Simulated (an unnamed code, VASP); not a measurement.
# One calculation of CoW3, two programs

```
Co W
1.0
     3.89921    0.00000    0.00000
     0.00000    3.89921    0.00000
     0.00000    0.00000    3.70425
Co W
1 3
Direct
  0.00000 0.00000 0.00000
  0.00000 0.50000 0.50000
  0.50000 0.00000 0.50000
  0.50000 0.50000 0.00000
```

Change from the starting cell: strain +0.000 along x and y, -0.050 along z, atoms carried along.

Alike in both runs: task single point; functional PBE; k mesh 12 × 12 × 12; occupations gaussian, width 0.15 eV; no spin polarisation.

|  | VASP | unnamed code |
| --- | --- | --- |
| version | VASP 6.6.1 | unnamed code |
| potentials or method | VASP PAW PBE potentials, release 64 (Co, W_sv) | scalar-relativistic, plane waves, PAW |
| plane-wave cutoff (eV) | 520 | 420 |
| valence electrons in the cell | 51 | 59 |

VASP gave:

| Property | Result |
| --- | --- |
| gap on the k mesh at the Fermi level (eV) | none |
| pressure (GPa) | 16.4 |
| traceless stress, the component that is largest in VASP (GPa) | 0.67 |

**Question.** Estimate the unnamed code's values.

**Answer.** gap on the k mesh at the Fermi level (eV): none; pressure (GPa): 15.9; traceless stress, the component that is largest in VASP (GPa): 0.77.

A gap of «none» marks a metal or a gap that the smearing closes. VASP's potentials hold 51 valence electrons a cell and the unnamed code's 59, so a difference there can come from the potentials and not from the codes.

Spin-orbit coupling is off throughout.

Cost of the runs:

|  | VASP | unnamed code |
| --- | --- | --- |
| wall time | not given | 19 s |
| run on | 1 core | 2 threads |
| processor | AMD EPYC 7R43 (Zen 3) | Intel Xeon at 2.5 GHz (Skylake/Cascade Lake) |
| launch command | `mpirun -np 1 vasp_std > vasp.out` | `dft run input.yaml --threads 2 --pin off --max-ram 5120MiB --backend cpu --events-out ev --progress --plain --runs-dir out` |

Each time is that of a single run on a shared host, so it is rough. A time includes anything else that the run computed. The unnamed code was a development build.
